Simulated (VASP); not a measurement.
# Mg3Cd2Te3 (P6/mmm) in VASP: notebook

Mg3Cd2Te3 is run at these levels: PBE; tasks: relaxation of cell and atoms.

All numbers are computed with VASP 6.6.1; they aren't measurements. Logs are shortened: lines on timing, memory, paths and dates and some standing lists are left out, and cuts for length are marked.

**1. The cell of the first run**

Symmetry: P6/mmm, No. 191, hexagonal system. The conventional cell has a = 5.001 Å, b = 5.001 Å, c = 9.559 Å, α = 90.00°, β = 90.00°, γ = 120.00°. Within 3.3 Å of Mg (site symmetry 6/mmm) lie 6 Te at 2.50 Å and 2 Mg at 2.81 Å. Mg (site symmetry 6mm) has 2 Mg at 2.81 to 3.95 Å and 6 Cd at 3.50 Å and 6 Te at 3.76 Å within 4.0 Å. Cd (site symmetry -6m2) has 3 Cd at 2.89 Å and 6 Mg at 3.50 Å within 3.8 Å. Within 3.3 Å of Te (site symmetry mmm) lie 4 Te at 2.50 Å and 2 Mg at 2.50 Å.

The cell was generated, and may not be a known phase.

**2. Relaxation of cell and atoms, PBE**

INCAR reads:

```
PREC = Accurate
ENCUT = 600
EDIFF = 1E-6
ISMEAR = 0
SIGMA = 0.2
LREAL = F
LASPH = T
NELM = 80
ALGO = Normal
ISIF = 3
LWAVE = F
LCHARG = F
GGA = PE
IBRION = 2
NSW = 36
EDIFFG = -0.08
```

KPOINTS reads:

```
regular mesh
0
Gamma
  4 4 2
```

POSCAR reads:

```
Mg3Cd2Te3
1.0
    5.0007148900      0.0000000000      0.0000000000
   -2.5003574500      4.3307461300      0.0000000000
    0.0000000000      0.0000000000      9.5588749200
Mg Cd Te
3 2 3
Direct
    0.0000000000      0.0000000000      0.5000000000
    0.0000000000      0.0000000000      0.7934878300
    0.0000000000      0.0000000000      0.2065121700
    0.3333333300      0.6666666700      0.0000000000
    0.6666666700      0.3333333300      0.0000000000
    0.5000000000      0.0000000000      0.5000000000
    0.0000000000      0.5000000000      0.5000000000
    0.5000000000      0.5000000000      0.5000000000
```

Potentials or basis: VASP PAW PBE potentials, release 64 (Mg, Cd, Te).

The run is started by

```
$ cat potpaw_PBE.64/Mg/POTCAR potpaw_PBE.64/Cd/POTCAR potpaw_PBE.64/Te/POTCAR > POTCAR
$ mpirun -np 1 vasp_std > vasp.out
```

OUTCAR:

```text
PREC = Accurate
   ENCUT = 600
   EDIFF = 1E-6
   ISMEAR = 0
   LREAL = F
   LASPH = T
   NELM = 80
   ISIF = 3
   GGA = PE
   IBRION = 2
   NSW = 36
   EDIFFG = -0.08

 ion  position               nearest neighbor table
   1  0.000  0.000  0.500-   8 2.50   8 2.50   6 2.50   6 2.50   7 2.50   7 2.50   2 2.81   3 2.81

   2  0.000  0.000  0.793-   1 2.81   4 3.50   5 3.50   5 3.50   4 3.50   5 3.50   4 3.50
   3  0.000  0.000  0.207-   1 2.81   4 3.50   5 3.50   5 3.50   4 3.50   5 3.50   4 3.50
   4  0.333  0.667  0.000-   5 2.89   5 2.89   5 2.89   2 3.50   3 3.50   3 3.50   2 3.50   3 3.50
                             2 3.50
   5  0.667  0.333  0.000-   4 2.89   4 2.89   4 2.89   2 3.50   3 3.50   2 3.50   3 3.50   2 3.50
                             3 3.50
   6  0.500  0.000  0.500-   7 2.50   7 2.50   1 2.50   1 2.50   8 2.50   8 2.50
   7  0.000  0.500  0.500-   6 2.50   6 2.50   8 2.50   8 2.50   1 2.50   1 2.50
   8  0.500  0.500  0.500-   1 2.50   1 2.50   7 2.50   7 2.50   6 2.50   6 2.50

  LATTYP: Found a hexagonal cell.
 ALAT       =     5.0007148900
 C/A-ratio  =     1.9115016813

  Lattice vectors:

 A1 = (   5.0007148900,   0.0000000000,   0.0000000000)
 A2 = (  -2.5003574500,   4.3307461300,   0.0000000000)
 A3 = (   0.0000000000,   0.0000000000,   9.5588749200)

Analysis of symmetry for initial positions (statically):
=====================================================================
 Subroutine PRICEL returns:
 Original cell was already a primitive cell.

 Routine SETGRP: Setting up the symmetry group for a
 hexagonal supercell.

 Subroutine GETGRP returns: Found 24 space group operations
 (whereof 24 operations were pure point group operations)
 out of a pool of 24 trial point group operations.

The static configuration has the point symmetry D_6h.

Analysis of symmetry for dynamics (positions and initial velocities):
=====================================================================
 Subroutine PRICEL returns:
 Original cell was already a primitive cell.

 Routine SETGRP: Setting up the symmetry group for a
 hexagonal supercell.

 Subroutine GETGRP returns: Found 24 space group operations
 (whereof 24 operations were pure point group operations)
 out of a pool of 24 trial point group operations.

The dynamic configuration has the point symmetry D_6h.

 Subroutine INISYM returns: Found 24 space group operations
 (whereof 24 operations are pure point group operations),
 and found     1 'primitive' translations

----------------------------------------------------------------------------------------

                                     Primitive cell

  volume of cell :     207.0149

  direct lattice vectors                    reciprocal lattice vectors
     5.000714890  0.000000000  0.000000000     0.199971408  0.115453547  0.000000000
    -2.500357450  4.330746130  0.000000000     0.000000000  0.230907093  0.000000000
     0.000000000  0.000000000  9.558874920     0.000000000  0.000000000  0.104614822

  length of vectors
     5.000714890  5.000714891  9.558874920     0.230907093  0.230907093  0.104614822

  position of ions in fractional coordinates (direct lattice)
     0.000000000  0.000000000  0.500000000
     0.000000000  0.000000000  0.793487830
     0.000000000  0.000000000  0.206512170
     0.333333330  0.666666670  0.000000000
     0.666666670  0.333333330  0.000000000
     0.500000000  0.000000000  0.500000000
     0.000000000  0.500000000  0.500000000
     0.500000000  0.500000000  0.500000000

  ion indices of the primitive-cell ions
   primitive index   ion index
                 1           1
                 2           2
                 3           3
                 4           4
                 5           5
                 6           6
                 7           7
                 8           8

----------------------------------------------------------------------------------------

 KPOINTS: regular mesh

Automatic generation of k-mesh.
 Grid dimensions read from file:
 generate k-points for:    4    4    2

 Generating k-lattice:

  Cartesian coordinates                     Fractional coordinates (reciprocal lattice)
     0.049992852  0.028863387  0.000000000     0.250000000  0.000000000  0.000000000
     0.000000000  0.057726773  0.000000000     0.000000000  0.250000000  0.000000000
     0.000000000  0.000000000  0.052307411     0.000000000  0.000000000  0.500000000

  Length of vectors
     0.057726773  0.057726773  0.052307411

  Shift w.r.t. Gamma in fractional coordinates (k-lattice)
     0.000000000  0.000000000  0.000000000

 Subroutine IBZKPT returns following result:
 ===========================================

 Found      8 irreducible k-points:

 Following reciprocal coordinates:
            Coordinates               Weight
  0.000000  0.000000  0.000000      1.000000
  0.250000  0.000000  0.000000      6.000000
  0.500000  0.000000  0.000000      3.000000
  0.250000  0.250000  0.000000      6.000000
  0.000000  0.000000  0.500000      1.000000
  0.250000  0.000000  0.500000      6.000000
  0.500000  0.000000  0.500000      3.000000
  0.250000  0.250000  0.500000      6.000000
   k-points           NKPTS =      8   k-points in BZ     NKDIM =      8   number of bands    NBANDS=     29
   number of dos      NEDOS =    301   number of ions     NIONS =      8
   total plane-waves  NPLWV = 128000
   dimension x,y,z NGX =    40 NGY =   40 NGZ =   80
   dimension x,y,z NGXF=    80 NGYF=   80 NGZF=  160
   ions per type =               3   2   3
   NGX,Y,Z   is equivalent  to a cutoff of  13.30, 13.30, 13.91 a.u.
   NGXF,Y,Z  is equivalent  to a cutoff of  26.60, 26.60, 27.83 a.u.
 SYSTEM =  unknown system
   PREC   = accura    normal or accurate (medium, high low for compatibility)
   ISTART =      0    job   : 0-new  1-cont  2-samecut
   ICHARG =      2    charge: 1-file 2-atom 10-const
   ISPIN  =      1    spin polarized calculation?
   LNONCOLLINEAR =      F non collinear calculations
   LSORBIT =      F    spin-orbit coupling
   LASPH  =      T    aspherical Exc in radial PAW
   ENCUT  =  600.0 eV  44.10 Ry    6.64 a.u.   9.99  9.99 19.09*2*pi/ulx,y,z
   NELM   =     80;   NELMIN=  2; NELMDL= -5     # of ELM steps
   EDIFF  = 0.1E-05   stopping-criterion for ELM
   LREAL  =      F    real-space projection
   EDIFFG = -.8E-01   stopping-criterion for IOM
   NSW    =     36    number of steps for IOM
   IBRION =      2    ionic relax: 0-MD 1-quasi-New 2-CG
   NFREE  =      1    steps in history (QN), initial steepest desc. (CG)
   ISIF   =      3    stress and relaxation
   ISYM   =      2    0-nonsym 1-usesym 2-fastsym
   POTIM  = 0.5000    time-step for ionic-motion
   TEBEG  =    0.0;   TEEND  =   0.0 temperature during run
   PSTRESS=    0.0 pullay stress
   NELECT =      48.0000    total number of electrons
   NUPDOWN=      -1.0000    fix difference up-down
   EMIN   =  10.00;   EMAX   =-10.00  energy-range for DOS
   EFERMI =   0.00;   METHOD = LEGACY
   ISMEAR =     0;   SIGMA  =   0.20  broadening in eV -4-tet -1-fermi 0-gaus
   EFERMI_NEDOS =   21; number of points for ismear=-14 and -15
   IALGO  =     38    algorithm
   IMIX   =      4    mixing-type and parameters
     AMIX     =   0.40;   BMIX     =  1.00
     AMIX_MAG =   1.60;   BMIX_MAG =  1.00
  volume/ion in A,a.u.               =      25.88       174.63
  Fermi-wavevector in a.u.,A,eV,Ry     =   1.005745  1.900583 13.762616  1.011524
  Thomas-Fermi vector in A             =   2.138444
   LORBIT       =      0    0 simple, 1 ext, 2 COOP (PROOUT), +10 PAW based schemes
   GGA     = PE    functional components
   LHFCALC =     F    Hartree Fock is set to
   AEXX    =    0.0000 exact exchange contribution
   IVDW    =     0    specifies the selected vdW correction
   LEPSILON=     F    determine dielectric tensor
   LRPA    =     F    only Hartree local field effects (RPA)
 conjugate gradient relaxation of ions
 non-spin polarized calculation
 Gauss-broadening in eV      SIGMA  =   0.20
  energy-cutoff  :      600.00
  volume of cell :      207.01
 maximum number of plane-waves:      6922
 NGX is ok and might be reduce to    40

--------------------------------------- Ionic step        1  -------------------------------------------

 number of electron      48.0000005 magnetization

 Free energy of the ion-electron system (eV)
  ---------------------------------------------------
  ext. energy  EPLUGINS =         0.00000000
  ---------------------------------------------------
  free energy    TOTEN  =        -2.50087532 eV

  energy without entropy =       -2.45368210  energy(sigma->0) =       -2.47727871

------------------------ aborting loop because EDIFF is reached ----------------------------------------

  FORCE on cell =-STRESS in cart. coord.  units (eV):
  Direction    XX          YY          ZZ          XY          YZ          ZX
  --------------------------------------------------------------------------------------
  -------------------------------------------------------------------------------------
  Total       64.6870500     64.6870499      0.2033885     -0.0000001     -0.0000000      0.0000000
  in kB      500.6409030    500.6409025      1.5741110     -0.0000006     -0.0000000      0.0000000
  external PRESSURE =     334.2853055 kB  Pullay stress =       0.0000000 kB
[... 107 lines left out ...]
  FREE ENERGIE OF THE ION-ELECTRON SYSTEM (eV)
  ---------------------------------------------------
  free  energy   TOTEN  =       -12.6341174965 eV

  energy  without entropy=      -12.5219750168  energy(sigma->0) =      -12.57804626

[... ionic steps 4 to 15 ...]

--------------------------------------- Ionic step       16  -------------------------------------------

 number of electron      48.0000001 magnetization

------------------------ aborting loop because EDIFF is reached ----------------------------------------

  FORCE on cell =-STRESS in cart. coord.  units (eV):
  Direction    XX          YY          ZZ          XY          YZ          ZX
  --------------------------------------------------------------------------------------
  -------------------------------------------------------------------------------------
  Total       -0.1326686     -0.1326686     -0.1096472      0.0000000      0.0000000     -0.0000000
  in kB       -0.7379855     -0.7379855     -0.6099259      0.0000000      0.0000000     -0.0000000
  external PRESSURE =      -0.6952990 kB  Pullay stress =       0.0000000 kB
[... 69 lines left out ...]
  energy  without entropy=      -13.0378885292  energy(sigma->0) =      -13.08942150

--------------------------------------- Ionic step       18  -------------------------------------------

 number of electron      47.9999999 magnetization

 Free energy of the ion-electron system (eV)
  ---------------------------------------------------
  ext. energy  EPLUGINS =         0.00000000
  ---------------------------------------------------
  free energy    TOTEN  =       -13.14195566 eV

  energy without entropy =      -13.03958180  energy(sigma->0) =      -13.09076873

 E-fermi :   2.3375     XC(G=0):  -8.0190

 val. band max:        2.3342205341   @ k =   0.0000   0.0000   0.5000
 cond. band min:       2.3814402465   @ k =   0.0000   0.0000   0.0000
 fundamental gap:      0.0472197123
 Fermi energy:         2.3374921391

 k-point     1 :       0.0000    0.0000    0.0000
  band No.  band energies     occupation
      1     -11.0173      2.00000
      2      -7.8034      2.00000
      3      -7.8034      2.00000
      4      -5.9569      2.00000
      5      -5.9099      2.00000
      6      -5.9099      2.00000
[... 280 lines left out ...]
  FREE ENERGIE OF THE ION-ELECTRON SYSTEM (eV)
  ---------------------------------------------------
  free  energy   TOTEN  =       -13.1419556629 eV

  energy  without entropy=      -13.0395817982  energy(sigma->0) =      -13.09076873

 reached required accuracy - stopping structural energy minimisation
```

It took 11 min on 1 thread of Intel Xeon Platinum 8559C (Emerald Rapids), shared host; peak memory 0.4 GiB.

What came out:

```yaml
Free_energy: -13.1420 eV
Relaxed_volume: 35.71 Å³/atom
Relaxed_cell: a = 6.173 Å, b = 6.173 Å, c = 8.655 Å, α = 90.00°, β = 90.00°, γ = 120.00°
Space_group_after_relaxing_to_0.1_Å: P6/mmm (No. 191)
Energy_gained_by_relaxing: 1330.1 meV/atom
Ionic_steps: 18
Pressure_after_relaxing: 0.1 GPa
Largest_force_after_relaxing: 0.005 eV/Å
Band_gap_on_the_k_mesh: zero (bands 24 and 25 overlap by 0.58 eV)
```

Forces on the atoms (eV/Å):
```
Mg   0.000  0.000  0.000
Mg   0.000  0.000  0.005
Mg   0.000  0.000 -0.005
Cd   0.000  0.000  0.000
Cd   0.000  0.000  0.000
Te   0.000  0.000  0.000
Te   0.000  0.000  0.000
Te   0.000  0.000  0.000
```

The path:
| step | energy change (eV) | largest force (eV/Å) | pressure (GPa) | volume (Å³) |
| --- | --- | --- | --- | --- |
| 1 | 0.0000 | 0.9880 | 33.43 | 207.01 |
| 2 | -8.8994 | 0.5310 | -2.87 | 400.51 |
| 3 | -10.1332 | 0.7167 | 0.69 | 305.02 |
| 4 | -10.1700 | 0.6766 | -0.61 | 323.29 |
| 5 | -10.1806 | 0.6911 | -0.23 | 317.38 |
| 6 | -10.1789 | 0.6967 | -0.05 | 314.94 |
| 7 | -10.2273 | 0.6732 | -0.09 | 313.13 |
| 8 | -10.3690 | 0.5918 | -0.17 | 307.69 |
| 9 | -10.5936 | 0.2119 | -0.22 | 296.83 |
| 10 | -9.5073 | 4.4697 | 1.35 | 275.16 |
| 11 | -10.6005 | 0.2256 | -0.17 | 295.38 |
| 12 | -10.5365 | 0.9303 | 0.19 | 285.26 |
| 13 | -10.6242 | 0.0440 | -0.13 | 292.67 |
| 14 | -10.6283 | 0.1137 | -0.08 | 290.98 |
| 15 | -10.6282 | 0.0656 | -0.10 | 291.46 |
| 16 | -10.6401 | 0.0890 | -0.07 | 288.03 |
| 17 | -10.6401 | 0.0904 | -0.06 | 287.80 |
| 18 | -10.6411 | 0.0052 | 0.09 | 285.65 |

Final structure:
```
Mg Cd Te
1.0
     6.17335    0.00000    0.00000
    -3.08667    5.34627    0.00000
     0.00000    0.00000    8.65501
Mg Cd Te
3 2 3
Direct
  0.00000 0.00000 0.50000
  0.00000 0.00000 0.83391
  0.00000 0.00000 0.16609
  0.33333 0.66667 0.00000
  0.66667 0.33333 0.00000
  0.50000 0.00000 0.50000
  0.00000 0.50000 0.50000
  0.50000 0.50000 0.50000
```

Caveat: the k points lie up to 0.36 Å⁻¹ apart in the final cell, too coarse for converged energies and pressures of a metal; the volume moved by over 15 % at a fixed basis, so the end points are rough; semilocal functionals underestimate gaps, and a narrow one can read as zero; spin-orbit coupling is left out, which moves the levels of the heavy elements.

[end of part 1 of 2]

The gap in the log of VASP goes by the Fermi energy; the results here count the filled bands.